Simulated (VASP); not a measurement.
Write the native input for VASP 6.6.1 that does the following.

```yaml
Task: single point
Functional: PBEsol
Potentials_or_basis: VASP PAW PBE potentials, release 64 (Mo_sv)
Cutoff: 520 eV
k_mesh: 11 × 11 × 1
Occupations: methfessel-paxton, width 0.1 eV
Spin: no spin polarisation
Dipole_correction: yes
Further_INCAR_settings: ALGO = Normal; EDIFF = 1e-06; NBANDS = 73
```

The structure of Mo lies in POSCAR:

```
Mo
1.0
    3.1295792290      0.0000000000      0.0000000000
    0.0000000000      3.1295792290      0.0000000000
    0.0000000000      0.0000000000     28.5183169160
Mo
9
Direct
    0.0000000000      0.0000000000      0.2862640439
    0.5000000000      0.5000000000      0.3342468824
    0.0000000000      0.0000000000      0.3906179351
    0.5000000000      0.5000000000      0.4452478445
    0.0000000000      0.0000000000      0.4999999942
    0.5000000000      0.5000000000      0.5547521464
    0.0000000000      0.0000000000      0.6093820509
    0.5000000000      0.5000000000      0.6657531263
    0.0000000000      0.0000000000      0.7137359763
```

The input as run:

INCAR

```
SYSTEM = Mo
PREC = Accurate ; ENCUT = 520
EDIFF = 1E-6 ; ISMEAR = 1
SIGMA = 0.1 ; LREAL = .False.
LASPH = .True. ; NELM = 100
ALGO = Normal ; ISIF = 2
LWAVE = .False. ; LCHARG = .False.
LDIPOL = .True. ; IDIPOL = 3
DIPOL = 0.5 0.5 0.500 ; GGA = PS
NBANDS = 73
```

KPOINTS

```
regular mesh
0
Gamma
  11 11 1
  0 0 0
```

Potentials or basis: VASP PAW PBE potentials, release 64 (Mo_sv).

Run with:

```sh
$ cat potpaw_PBE.64/Mo_sv/POTCAR > POTCAR
$ mpirun -np 1 vasp_std > vasp.out
```

Results of the run:

```yaml
Largest_force: 0.055 eV/Å
Band_gap_on_the_k_mesh: zero (bands 63 and 64 overlap by 1.75 eV)
```

Caveat: the PAW data sets were made with another functional, which shifts forces and pressure a little.

It took 15 min on 1 thread of Intel(R) Xeon(R) Platinum 8259CL CPU @ 2.50GHz (Skylake/Cascade Lake), with other jobs on the host, peak memory 0.49 GiB.
